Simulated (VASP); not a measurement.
Input of a VASP 6.6.1 run:

INCAR

```
SYSTEM = Si2W
PREC = Accurate
ENCUT = 520
EDIFF = 1E-6
ISMEAR = 0
SIGMA = 0.15
LREAL = .False.
LASPH = .True.
NELM = 80
ALGO = Normal
ISIF = 2
LWAVE = .False.
LCHARG = .True.
GGA = PE
LELF = .True.
LVHAR = .True.
NBANDS = 18
```

Contents of KPOINTS:

```
regular mesh
0
Gamma
  18 18 18
  0 0 0
```

File POSCAR:

```
Si2W
1.0
   -1.5919705135      1.5919705135      4.0464706513
    1.5919705135     -1.5919705135      4.0464706513
    1.5919705135      1.5919705135     -4.0464706513
Si W
2 1
Direct
    0.3133835313      0.3133835313      0.0000000000
    0.6866164687      0.6866164687      0.0000000000
    0.0000000000      0.0000000000      0.0000000000
```

Potentials or basis: VASP PAW PBE potentials, release 64 (Si, W_sv).

The run is started by

```bash
$ cat potpaw_PBE.64/Si/POTCAR potpaw_PBE.64/W_sv/POTCAR > POTCAR
$ mpirun -np 1 vasp_std > vasp.out
```

Task: What does it give for the largest force?

Result: 2.578 eV/Å.

Task: Predict the pressure.

Result: 0.6 GPa.

Task: What does it give for the band gap on the k mesh?

Result: Zero (bands 11 and 12 overlap by 2.03 eV).

Forces in eV/Å, atoms in the order of the input:
```
Si   0.000  0.000  2.578
Si   0.000  0.000 -2.578
W    0.000  0.000  0.000
```

Caveat: the stress differs along the axes, from -7 to 4 GPa; spin-orbit coupling is left out, which moves the levels of the heavy elements; forces of over 1 eV/Å act on the atoms, so gaps and moduli don't describe the material at rest.

Timing: the PBE single point behind this (3 atoms in its input) took 5.7 min of wall time on one MPI rank of Intel Xeon Platinum 8259CL (Skylake/Cascade Lake). The host was shared with other jobs, which can slow a run.
